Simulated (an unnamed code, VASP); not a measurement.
# Hf in VASP and in the unnamed code

File POSCAR:

```
Hf
1.0
    0.0000000000      2.2200000000      2.2200000000
    2.2200000000      0.0000000000      2.2200000000
    2.2200000000      2.2200000000      0.0000000000
Hf
1
Direct
    0.0000000000      0.0000000000      0.0000000000
```

The input INCAR.step1:

```
SYSTEM = Hf
  PREC = Accurate
  ENCUT = 520
  EDIFF = 1E-5
  ISMEAR = -1
  SIGMA = 0.05
  LREAL = .FALSE.
  LASPH = .TRUE.
  NELM = 60
  ALGO = Normal
  ISIF = 2
  LWAVE = .TRUE.
  LCHARG = .FALSE.
  NBANDS = 11
  GGA = PE
```

Contents of INCAR.step2:

```
SYSTEM = Hf
  PREC = Accurate
  ENCUT = 520
  EDIFF = 1E-6
  ISMEAR = -1
  SIGMA = 0.05
  LREAL = .FALSE.
  LASPH = .TRUE.
  NELM = 60
  ALGO = Normal
  ISIF = 2
  LWAVE = .FALSE.
  LCHARG = .FALSE.
  GGA = PE
  LHFCALC = .TRUE.
  HFSCREEN = 0.2079
  PRECFOCK = Normal
  NBANDS = 11
  ISTART = 1
```

File KPOINTS:

```
regular mesh
0
G
  5 5 5
  0 0 0
```

File input:

```
crystal:
  lattice:
    - [0.0, 2.22, 2.22]
    - [2.22, 0.0, 2.22]
    - [2.22, 2.22, 0.0]
  atoms:
    - { symbol: Hf, position: [0.0, 0.0, 0.0] }
hamiltonian:
  xc: hse06
  pseudopotentials: { kind: paw }
kpoints:
  mp_grid: { grid: [5, 5, 5] }
  band_path:
    path:
      - [[0.0, 0.0, 0.0], [0.5, 0.0, 0.5], [0.5, 0.25, 0.75], [0.375, 0.375, 0.75], [0.0, 0.0, 0.0], [0.5, 0.5, 0.5], [0.625, 0.25, 0.625], [0.5, 0.25, 0.75], [0.5, 0.5, 0.5], [0.375, 0.375, 0.75]]
      - [[0.625, 0.25, 0.625], [0.5, 0.0, 0.5]]
    npoints: 4
scf:
  occupations: { method: fermi_dirac, width: 0.05 }
  n_extra_bands: 6
output:
  forces: true
  stress: true
  eigenvalues: true
  fatbands: false
```

Alike in both runs: functional HSE06; k mesh 5 × 5 × 5; occupations fermi-dirac, width 0.05 eV; no spin polarisation.

|  | VASP | unnamed code |
| --- | --- | --- |
| version | VASP 6.6.1 | unnamed code |
| potentials or method | VASP PAW PBE potentials, release 64 (Hf_pv) | unnamed-code PAW |
| plane-wave cutoff (eV) | 520 | 420 |
| valence electrons in the cell | 10 | 26 |
| task | single point | band structure |

```tsv
	VASP	unnamed code	unnamed code less VASP
gap on the k mesh at the Fermi level (eV)	none	none	-
pressure (GPa)	2.2	4.3	+2.09
```

A gap of «none» marks a metal or a gap that the smearing closes. VASP's potentials hold 10 valence electrons a cell and the unnamed code's 26, so a difference there can come from the potentials and not from the codes.

The k mesh is coarse, so the values compare programs but aren't converged. Spin-orbit coupling is off throughout.

Time and hardware:

|  | VASP | unnamed code |
| --- | --- | --- |
| wall time | not given | 22 s |
| run on | 1 core | 2 threads |
| processor | Intel Xeon 6975P-C (Granite Rapids) | AMD EPYC 7R13 (Zen 3) |
| GPUs | none | 1 NVIDIA H100 GPU |
| launch command | `mpirun -np 1 vasp_std > vasp.out` | not recorded |

Each time is that of a single run on a shared host, so it is rough. A time includes anything else that the run computed. The unnamed code was a development build. These times show the scale of the cost.
